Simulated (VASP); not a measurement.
Runs of VASP 6.6.1 on Mn3Cu. The structure is that of space group Pm-3m (No. 221), or close to it. The cells are those of the table. 

```csv
task,level,spin,cell,cutoff (eV),gap on the mesh (eV),pressure (GPa)
single point,PBE,"collinear, ferromagnetic start","a = 3.534 Å, 4 atoms",520,none,0.0
single point,PBE,off,"a = 3.525 Å, 4 atoms",520,none,0.3
relaxation of cell and atoms,PBE,off,"relaxed from a = 3.534 Å, 4 atoms",600,none,0.0
single point,r2SCAN,off,"a = 3.534 Å, 4 atoms",520,none,(a)
```

Alike in all rows: potentials or basis VASP PAW PBE potentials, release 64 (Mn_pv, Cu); k mesh 12 × 12 × 12; smearing gaussian 0.1 eV.

Problem. Estimate the missing entries.

Solution. (a) -8.7.

Caveats: the cell stands under tension (at least some runs); the PAW data sets were made with another functional, which shifts forces and pressure a little (at least some runs).

A gap of «none» marks levels without a gap at the run's occupations.

Timing: 4 timed runs behind this (inputs of 4 atoms) took 78 s to 4.1 min of wall time each, on one MPI rank of Intel Xeon Platinum 8488C (Sapphire Rapids). The hosts were shared with other jobs, which can slow a run.
